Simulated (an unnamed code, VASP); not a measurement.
# FeNi3 in VASP and in the unnamed code

Contents of INCAR:

```
PREC = Accurate
ENCUT = 520
EDIFF = 1E-6
ISMEAR = 0
SIGMA = 0.05
LREAL = F
LASPH = T
NELM = 100
ALGO = Normal
ISIF = 2
LWAVE = F
LCHARG = F
GGA = CA
NBANDS = 27
```

The input KPOINTS:

```
Automatic mesh
0
Gamma
  12 12 12
```

The input POSCAR:

```
FeNi3
1.0
    3.4484818919      0.0000000000      0.0000000000
    0.0000000000      3.4484818919      0.0000000000
    0.0000000000      0.0000000000      3.4484818919
Fe Ni
1 3
Direct
    0.0000000000      0.0000000000      0.0000000000
    0.0000000000      0.5000000000      0.5000000000
    0.5000000000      0.0000000000      0.5000000000
    0.5000000000      0.5000000000      0.0000000000
```

Input for the unnamed code:

```yaml
crystal:
  lattice:
    - [3.4484818919, 0.0, 0.0]
    - [0.0, 3.4484818919, 0.0]
    - [0.0, 0.0, 3.4484818919]
  atoms:
    - { symbol: Fe, position: [0.0, 0.0, 0.0] }
    - { symbol: Ni, position: [0.0, 0.5, 0.5] }
    - { symbol: Ni, position: [0.5, 0.0, 0.5] }
    - { symbol: Ni, position: [0.5, 0.5, 0.0] }
basis:
  ecutwfc: 420
  ecutrho_ratio: 4
kpoints:
  mp_grid: { grid: [12, 12, 12] }
hamiltonian:
  xc: lda
scf:
  occupations: { method: gaussian, width: 0.05 }
output:
  forces: true
  stress: true
  eigenvalues: true
```

Alike in both runs: task single point; functional LDA; k mesh 12 × 12 × 12; occupations gaussian, width 0.05 eV; no spin polarisation.

|  | VASP | unnamed code |
| --- | --- | --- |
| version | VASP 6.6.1 | unnamed code |
| potentials or method | VASP PAW LDA potentials, release 64 (Fe, Ni) | scalar-relativistic, plane waves, PAW |
| plane-wave cutoff (eV) | 520 | 420 |
| valence electrons in the cell | 38 | 70 |

|  | VASP | unnamed code | unnamed code less VASP |
| --- | --- | --- | --- |
| gap on the k mesh at the Fermi level (eV) | none | none | - |
| pressure (GPa) | -8.7 | -8.8 | -0.09 |

LDA's correlation is that of Perdew and Zunger in VASP and of Perdew and Wang (1992) in the unnamed code. A gap of «none» marks a metal or a gap that the smearing closes. VASP's potentials hold 38 valence electrons a cell and the unnamed code's 70, so a difference there can come from the potentials and not from the codes.

How long it took:

- unnamed code: 1.1 s of wall time on 2 threads of an AMD EPYC 9R45 (Zen 5), started by `dft run input.yaml --threads 2 --pin off --max-ram 5120MiB --backend cpu --events-out ev --progress --plain --runs-dir out`.

Each run was timed once on a shared host, so it is rough. A run may also have computed things that aren't shown. The unnamed code was a development build. These times show the scale of the cost.
